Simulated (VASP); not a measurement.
Input of a VASP 6.6.1 run:

File INCAR:

```
SYSTEM = CoO
PREC = Accurate
ENCUT = 520
EDIFF = 1E-6
ISMEAR = 0
SIGMA = 0.02
LREAL = .False.
LASPH = .True.
NELM = 150
ALGO = Normal
ISIF = 2
LWAVE = .False.
LCHARG = .False.
LMAXMIX = 4
LDAU = .True.
LDAUTYPE = 2
LDAUL = 2 -1
LDAUU = 3.32 0
LDAUJ = 0 0
LDAUPRINT = 1
GGA = PE
NBANDS = 14
```

Contents of KPOINTS:

```
Automatic mesh
0
Gamma
  12 12 12
  0 0 0
```

POSCAR

```
CoO
1.0
    1.5908624948      0.9184848896      2.5783239650
   -1.5908624948      0.9184848896      2.5783239650
    0.0000000000     -1.8369697793      2.5783239650
Co O
1 1
Direct
    0.0000000000      0.0000000000      0.0000000000
    0.5000000000      0.5000000000      0.5000000000
```

Potentials or basis: VASP PAW PBE potentials, release 64 (Co, O).

The run is started by

```console
$ cat potpaw_PBE.64/Co/POTCAR potpaw_PBE.64/O/POTCAR > POTCAR
$ mpirun -np 1 vasp_std > vasp.out
```

Predict the band gap on the k mesh.

zero (an odd number of electrons rules out a gap without spin polarisation).

What does it give for the pressure?

-32.1 GPa.

Eigenvalues of the final occupation matrices:
```csv
site,spin,trace,eigenvalues
site 1 d,1,3.64,0.38 0.38 0.96 0.96 0.96
site 1 d,2,3.64,0.38 0.38 0.96 0.96 0.96
```

Caveat: the cell stands under tension; an odd number of electrons without spin polarisation forces a metal; a magnetic or distorted state may lie lower; the run has no spin polarisation; U without spin polarisation on a metal has little footing. Spin polarisation is off, so any magnetic state and its effect on volume and gap are missing.

Time and hardware: the PBE+U single point behind this (2 atoms in its input) needed 97 s of wall time on one MPI rank of Intel Xeon 8259CL. The host was shared with other jobs.
